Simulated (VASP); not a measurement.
# CoO (P4_2/mmc) in VASP: single point with LDA+U

Aim: the single point of CoO with LDA+U.

All numbers are computed with VASP 6.6.1; they aren't measurements. Logs are shortened: lines on timing, memory, paths and dates and some standing lists are left out, and cuts for length are marked.

## Step 1: The cell of the first run

The structure is tetragonal, space group P4_2/mmc (No. 131). The conventional cell has a = 3.446 Å, b = 3.446 Å, c = 4.290 Å, α = 90.00°, β = 90.00°, γ = 90.00°. Within 2.7 Å of Co (site symmetry mmm) lie 4 O at 2.03 Å. Within 2.7 Å of O (site symmetry -4m2) lie 4 Co at 2.03 Å and 2 O at 2.15 Å.

## Step 2: Single point, LDA+U, collinear spin

Contents of INCAR:

```
SYSTEM = CoO
PREC = Accurate ; ENCUT = 1340
EDIFF = 1E-6 ; ISMEAR = 0
SIGMA = 0.05 ; LREAL = .False.
LASPH = .True. ; NELM = 200
ALGO = Normal ; ISIF = 2
LWAVE = .False. ; LCHARG = .True.
ISPIN = 2 ; MAGMOM = 2.18 2.18 -0.12 -0.12
LORBIT = 11 ; LMAXMIX = 4
LDAU = .True. ; LDAUTYPE = 2
LDAUL = 2 -1 ; LDAUU = 4 0
LDAUJ = 0 0 ; LDAUPRINT = 1
GGA = CA ; LELF = .True.
LVHAR = .True. ; NBANDS = 35
GGA_COMPAT = .False.
```

Contents of KPOINTS:

```
regular mesh
0
Gamma
  6 6 5
  0 0 0
```

Contents of POSCAR:

```
CoO
1.0
    3.4461499200      0.0000000000      0.0000000000
    0.0000000000      3.4461499200      0.0000000000
    0.0000000000      0.0000000000      4.2904647300
Co O
2 2
Direct
    0.0000000000      0.5000000000      0.0000000000
    0.5000000000      0.0000000000      0.5000000000
    0.0000000000      0.0000000000      0.2500000000
    0.0000000000      0.0000000000      0.7500000000
```

Potentials or basis: VASP PAW LDA potentials, release 64 (Co_sv, O_h).

Command:

```bash
$ cat potpaw_LDA.64/Co_sv/POTCAR potpaw_LDA.64/O_h/POTCAR > POTCAR
$ mpirun -np 1 vasp_std > vasp.out
```

OUTCAR:

```text
SYSTEM = CoO
   PREC = Accurate
   ENCUT = 1340
   EDIFF = 1E-6
   ISMEAR = 0
   LREAL = .False.
   LASPH = .True.
   NELM = 200
   ISIF = 2
   ISPIN = 2
   LORBIT = 11
   GGA = CA

 ion  position               nearest neighbor table
   1  0.000  0.500  0.000-   3 2.03   4 2.03   3 2.03   4 2.03
   2  0.500  0.000  0.500-   3 2.03   4 2.03   3 2.03   4 2.03
   3  0.000  0.000  0.250-   1 2.03   2 2.03   1 2.03   2 2.03
   4  0.000  0.000  0.750-   1 2.03   2 2.03   1 2.03   2 2.03

  LATTYP: Found a simple tetragonal cell.
 ALAT       =     3.4461499200
 C/A-ratio  =     1.2450023445

  Lattice vectors:

 A1 = (   3.4461499200,   0.0000000000,   0.0000000000)
 A2 = (   0.0000000000,   3.4461499200,   0.0000000000)
 A3 = (   0.0000000000,   0.0000000000,   4.2904647300)

Analysis of symmetry for initial positions (statically):
=====================================================================
 Subroutine PRICEL returns:
 Original cell was already a primitive cell.

 Routine SETGRP: Setting up the symmetry group for a
 simple tetragonal supercell.

 Subroutine GETGRP returns: Found 16 space group operations
 (whereof  8 operations were pure point group operations)
 out of a pool of 16 trial point group operations.

The static configuration has the point symmetry D_2h.
 The point group associated with its full space group is D_4h.

Analysis of symmetry for dynamics (positions and initial velocities):
=====================================================================
 Subroutine PRICEL returns:
 Original cell was already a primitive cell.

 Routine SETGRP: Setting up the symmetry group for a
 simple tetragonal supercell.

 Subroutine GETGRP returns: Found 16 space group operations
 (whereof  8 operations were pure point group operations)
 out of a pool of 16 trial point group operations.

The dynamic configuration has the point symmetry D_2h.
 The point group associated with its full space group is D_4h.

Analysis of structural, dynamic, and magnetic symmetry:
=====================================================================
 Subroutine PRICEL returns:
 Original cell was already a primitive cell.

 Routine SETGRP: Setting up the symmetry group for a
 simple tetragonal supercell.

 Subroutine GETGRP returns: Found 16 space group operations
 (whereof  8 operations were pure point group operations)
 out of a pool of 16 trial point group operations.

The overall configuration has the point symmetry D_2h.
 The point group associated with its full space group is D_4h.

 Subroutine INISYM returns: Found 16 space group operations
 (whereof  8 operations are pure point group operations),
 and found     1 'primitive' translations

----------------------------------------------------------------------------------------

                                     Primitive cell

  volume of cell :      50.9533

  direct lattice vectors                    reciprocal lattice vectors
     3.446149920  0.000000000  0.000000000     0.290178902  0.000000000  0.000000000
     0.000000000  3.446149920  0.000000000     0.000000000  0.290178902  0.000000000
     0.000000000  0.000000000  4.290464730     0.000000000  0.000000000  0.233074984

  length of vectors
     3.446149920  3.446149920  4.290464730     0.290178902  0.290178902  0.233074984

  position of ions in fractional coordinates (direct lattice)
     0.000000000  0.500000000  0.000000000
[... 144 lines left out ...]

 occupancies and eigenvectors

  o =  0.0299  v =  0.0000  0.0000  0.0000  0.0000  0.0000  0.0000  0.0000  0.0000  1.0000  0.0000      0.0000  0.0000  0.0000  0.0000  0.0000  0.0000  0.0000  0.0000  0.0000  0.0000
  o =  0.1732  v =  0.0000  0.0000  0.0000  0.0000  0.0000  0.0000 -1.0000  0.0000  0.0000  0.0000      0.0000  0.0000  0.0000  0.0000  0.0000  0.0000  0.0000  0.0000  0.0000  0.0000
  o =  0.2448  v =  0.0000  0.0000  0.0000  0.0000  0.0000  0.0000  0.0000  0.1928  0.0000  0.9812      0.0000  0.0000  0.0000  0.0000  0.0000  0.0000  0.0000  0.0000  0.0000  0.0000
  o =  0.8749  v =  0.0000  0.0000  0.0816 -0.0000 -0.9967  0.0000  0.0000  0.0000  0.0000  0.0000      0.0000  0.0000  0.0000  0.0000  0.0000  0.0000  0.0000  0.0000  0.0000  0.0000
  o =  0.8821  v =  0.0000  1.0000 -0.0000 -0.0000  0.0000  0.0000  0.0000  0.0000  0.0000  0.0000      0.0000  0.0000  0.0000  0.0000  0.0000  0.0000  0.0000  0.0000  0.0000  0.0000
  o =  0.8901  v =  0.0000  0.0000  0.0000  0.0000  0.0000  0.0000 -0.0000 -0.9812  0.0000  0.1928      0.0000  0.0000  0.0000  0.0000  0.0000  0.0000  0.0000  0.0000  0.0000  0.0000
  o =  0.8941  v =  0.0000  0.0000  0.0000  0.0000  0.0000  1.0000  0.0000  0.0000  0.0000  0.0000      0.0000  0.0000  0.0000  0.0000  0.0000  0.0000  0.0000  0.0000  0.0000  0.0000
  o =  0.9168  v =  0.0000  0.0000  0.9967  0.0000  0.0816  0.0000  0.0000  0.0000  0.0000  0.0000      0.0000  0.0000  0.0000  0.0000  0.0000  0.0000  0.0000  0.0000  0.0000  0.0000
  o =  0.9178  v =  1.0000  0.0000  0.0000  0.0000  0.0000  0.0000  0.0000  0.0000  0.0000  0.0000      0.0000  0.0000  0.0000  0.0000  0.0000  0.0000  0.0000  0.0000  0.0000  0.0000
  o =  0.9200  v =  0.0000  0.0000 -0.0000  1.0000  0.0000  0.0000  0.0000  0.0000  0.0000  0.0000      0.0000  0.0000  0.0000  0.0000  0.0000  0.0000  0.0000  0.0000  0.0000  0.0000

atom =   2  type =  1  l = 2

 onsite density matrix

spin component  1

  0.9178  0.0000 -0.0000  0.0000 -0.0000
  0.0000  0.9200  0.0000  0.0000  0.0000
 -0.0000  0.0000  0.9165  0.0000 -0.0034
  0.0000  0.0000  0.0000  0.8821  0.0000
 -0.0000  0.0000 -0.0034  0.0000  0.8751

spin component  2

  0.8941  0.0000 -0.0000  0.0000  0.0000
  0.0000  0.0299  0.0000 -0.0000  0.0000
 -0.0000  0.0000  0.8661  0.0000  0.1221
  0.0000 -0.0000  0.0000  0.1732  0.0000
  0.0000  0.0000  0.1221  0.0000  0.2688

 occupancies and eigenvectors

  o =  0.0299  v =  0.0000  0.0000  0.0000  0.0000  0.0000  0.0000 -1.0000 -0.0000 -0.0000  0.0000      0.0000  0.0000  0.0000  0.0000  0.0000  0.0000  0.0000  0.0000  0.0000  0.0000
  o =  0.1732  v =  0.0000  0.0000  0.0000  0.0000  0.0000  0.0000 -0.0000 -0.0000  1.0000  0.0000      0.0000  0.0000  0.0000  0.0000  0.0000  0.0000  0.0000  0.0000  0.0000  0.0000
  o =  0.2448  v =  0.0000  0.0000  0.0000  0.0000  0.0000  0.0000 -0.0000 -0.1928  0.0000  0.9812      0.0000  0.0000  0.0000  0.0000  0.0000  0.0000  0.0000  0.0000  0.0000  0.0000
  o =  0.8749  v =  0.0000  0.0000 -0.0816  0.0000 -0.9967  0.0000  0.0000  0.0000  0.0000  0.0000      0.0000  0.0000  0.0000  0.0000  0.0000  0.0000  0.0000  0.0000  0.0000  0.0000
  o =  0.8821  v =  0.0000  0.0000 -0.0000  1.0000  0.0000  0.0000  0.0000  0.0000  0.0000  0.0000      0.0000  0.0000  0.0000  0.0000  0.0000  0.0000  0.0000  0.0000  0.0000  0.0000
  o =  0.8901  v =  0.0000  0.0000  0.0000  0.0000  0.0000  0.0000 -0.0000 -0.9812 -0.0000 -0.1928      0.0000  0.0000  0.0000  0.0000  0.0000  0.0000  0.0000  0.0000  0.0000  0.0000
  o =  0.8941  v =  0.0000  0.0000  0.0000  0.0000  0.0000  1.0000  0.0000  0.0000  0.0000  0.0000      0.0000  0.0000  0.0000  0.0000  0.0000  0.0000  0.0000  0.0000  0.0000  0.0000
  o =  0.9168  v =  0.0000 -0.0000 -0.9967  0.0000  0.0816  0.0000  0.0000  0.0000  0.0000  0.0000      0.0000  0.0000  0.0000  0.0000  0.0000  0.0000  0.0000  0.0000  0.0000  0.0000
  o =  0.9178  v =  1.0000  0.0000  0.0000  0.0000  0.0000  0.0000  0.0000  0.0000  0.0000  0.0000      0.0000  0.0000  0.0000  0.0000  0.0000  0.0000  0.0000  0.0000  0.0000  0.0000
  o =  0.9200  v =  0.0000  1.0000 -0.0000 -0.0000  0.0000  0.0000  0.0000  0.0000  0.0000  0.0000      0.0000  0.0000  0.0000  0.0000  0.0000  0.0000  0.0000  0.0000  0.0000  0.0000

 number of electron      45.9999997 magnetization       4.4310431

 Free energy of the ion-electron system (eV)
  ---------------------------------------------------
  ext. energy  EPLUGINS =         0.00000000
  ---------------------------------------------------
  free energy    TOTEN  =       -22.66858145 eV

  energy without entropy =      -22.66702688  energy(sigma->0) =      -22.66780416

 E-fermi :   5.5578     XC(G=0): -11.3853

 val. band max:        5.5482538239   @ k =   0.3333   0.0000   0.4000
 cond. band min:       5.5585139261   @ k =   0.5000   0.3333   0.0000
 fundamental gap:      0.0102601022
 Fermi energy:         5.5578026770

 spin component 1

 k-point     1 :       0.0000    0.0000    0.0000
  band No.  band energies     occupation
      1     -89.7368      1.00000
      2     -89.7352      1.00000
      3     -53.8111      1.00000
      4     -53.7981      1.00000
      5     -53.5298      1.00000
      6     -53.5298      1.00000
[... 1817 lines left out ...]
     34      20.4583      0.00000
     35      22.7383      0.00000

 [... further k-points ...]

------------------------ aborting loop because EDIFF is reached ----------------------------------------

  FORCE on cell =-STRESS in cart. coord.  units (eV):
  Direction    XX          YY          ZZ          XY          YZ          ZX
  --------------------------------------------------------------------------------------
  -------------------------------------------------------------------------------------
  Total       -8.4222537     -8.4222537      3.3160323     -0.0000000      0.0000000      0.0000000
  in kB     -264.8294219   -264.8294219    104.2693495     -0.0000000      0.0000000      0.0000000
  external PRESSURE =    -141.7964981 kB  Pullay stress =       0.0000000 kB

 VOLUME and BASIS-vectors are now :
 -----------------------------------------------------------------------------
  energy-cutoff  :     1340.00
  volume of cell :       50.95
      direct lattice vectors                 reciprocal lattice vectors
     3.446149920  0.000000000  0.000000000     0.290178902  0.000000000  0.000000000
     0.000000000  3.446149920  0.000000000     0.000000000  0.290178902  0.000000000
     0.000000000  0.000000000  4.290464730     0.000000000  0.000000000  0.233074984

 POSITION                                       TOTAL-FORCE (eV/Angst)
 -----------------------------------------------------------------------------------
      0.00000      1.72307      0.00000         0.000000      0.000000      0.000000
      1.72307      0.00000      2.14523         0.000000      0.000000      0.000000
      0.00000      0.00000      1.07262         0.000000     -0.000000      0.000000
      0.00000      0.00000      3.21785        -0.000000      0.000000     -0.000000
 -----------------------------------------------------------------------------------
    total drift:                                0.000000      0.000000     -0.000000

  FREE ENERGIE OF THE ION-ELECTRON SYSTEM (eV)
  ---------------------------------------------------
  free  energy   TOTEN  =       -22.6685814464 eV

  energy  without entropy=      -22.6670268776  energy(sigma->0) =      -22.66780416

 total charge

# of ion       s       p       d       tot
------------------------------------------
    1        2.167   6.060   6.716  14.943
    2        2.167   6.060   6.716  14.943
    3        1.052   2.256   0.000   3.308
    4        1.052   2.256   0.000   3.308
--------------------------------------------------
tot          6.438  16.631  13.433  36.502

 magnetization (x)

# of ion       s       p       d       tot
------------------------------------------
    1        0.015   0.006   2.275   2.296
    2        0.015   0.006   2.275   2.296
    3        0.008  -0.086   0.000  -0.078
    4        0.008  -0.086   0.000  -0.078
--------------------------------------------------
tot          0.046  -0.159   4.550   4.437
```

Run time: 8.9 min. Hardware: 1 thread of Intel Xeon Platinum 8488C (Sapphire Rapids), shared host; peak memory 0.45 GiB.

Results:

| Property | Result |
| --- | --- |
| Free energy | -22.6686 eV |
| Pressure | -14.2 GPa |
| Net moment | 4.43 μB per cell |
| Site moments | Co +2.30; O -0.08 μB |
| Valence electrons inside the program's atomic spheres | Co 14.94; O 3.31 |

Levels at points of the mesh, in eV from the Fermi level:
Spin up:
| k point | band 21 | band 22 | band 23 | band 24 | band 25 | band 26 | band 27 | band 28 | band 29 | band 30 |
| --- | --- | --- | --- | --- | --- | --- | --- | --- | --- | --- |
| (0.00, 0.00, 0.00) | -3.42 | -3.09 | -1.97 | 0.24 | 0.36 | 0.36 | 0.81 | 5.75 | 7.76 | 9.19 |
| (0.50, 0.00, 0.00) | -3.35 | -2.65 | -2.65 | -2.19 | 0.25 | 1.22 | 3.59 | 4.19 | 6.57 | 9.39 |
| (0.50, 0.50, 0.00) | -3.22 | -3.22 | -3.08 | -2.11 | -2.11 | 0.49 | 1.55 | 8.15 | 8.15 | 8.60 |
Spin down:
```
           k point  band 18  band 19  band 20  band 21  band 22  band 23  band 24  band 25
(0.00, 0.00, 0.00)    -1.86    -1.73    -1.42     0.42     1.80     1.86     1.86     3.01
(0.50, 0.00, 0.00)    -1.74    -0.90    -0.41    -0.30     1.45     1.64     1.79     2.55
(0.50, 0.50, 0.00)    -1.30    -1.30    -0.83     0.34     0.63     1.24     1.24     2.00
```

Eigenvalues of the final occupation matrices:
```csv
site,spin,trace,eigenvalues
site 1 d,1,4.51,0.87 0.88 0.92 0.92 0.92
site 1 d,2,2.23,0.03 0.17 0.24 0.89 0.89
site 2 d,1,4.51,0.87 0.88 0.92 0.92 0.92
site 2 d,2,2.23,0.03 0.17 0.24 0.89 0.89
```

Caveat: the stress differs along the axes, from -26 to 10 GPa.
